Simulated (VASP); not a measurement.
A run of VASP 6.6.1:

Contents of INCAR:

```
SYSTEM = BePt
PREC     = Accurate       ! precision mode
ENCUT    = 520            ! plane-wave cutoff, eV
EDIFF    = 1E-7           ! SCF threshold, eV
ISMEAR   = 0              ! smearing method
SIGMA    = 0.2            ! smearing width, eV
LREAL    = .FALSE.        ! projectors in reciprocal space
LASPH    = .TRUE.         ! aspherical terms in the spheres
NELM     = 80             ! most SCF steps
ALGO     = Fast           ! electronic algorithm
ISIF     = 2              ! what is computed and relaxed
LWAVE    = .FALSE.        ! write WAVECAR
LCHARG   = .TRUE.         ! write CHGCAR
GGA      = PE             ! functional
LELF     = .TRUE.         ! ELF
LVHAR    = .TRUE.       
NBANDS   = 34             ! bands
```

File KPOINTS:

```
Automatic mesh
0
G
  6 4 4
  0 0 0
```

File POSCAR:

```
BePt
1.0
    0.5262879587      2.1340192854      2.1318054628
    4.3621469255      3.1085990431     -2.0539190828
   -4.3589261884      2.0519263938     -3.1075292120
Be Pt
4 4
Direct
    0.1708938418      0.4556064474      0.5443448554
    0.3290902292      1.0443939995      0.4556586542
    0.3291766546      0.5444172420     -0.0443589459
    0.1708411528      0.9555868451      1.0443596166
   -0.1173924089      0.2371315303      0.7629746261
    0.6175396281      0.7629750247      0.7370335492
    0.6173603284      0.2628769416      0.2370486551
   -0.1175094260      0.7370119694      0.2629389894
```

Potentials or basis: VASP PAW PBE potentials, release 64 (Be, Pt).

Launch:

```console
$ cat potpaw_PBE.64/Be/POTCAR potpaw_PBE.64/Pt/POTCAR > POTCAR
$ mpirun -np 1 vasp_std > vasp.out
```

Hardware: 1 thread of Intel Xeon 8259CL, with other jobs on the host.

**Question.** Estimate the wall time of this run.

**Answer.** It took 4.8 min on 1 thread of Intel Xeon 8259CL, with other jobs on the host, peak memory 0.3 GiB. Counts: scf iterations 17, k points 52.
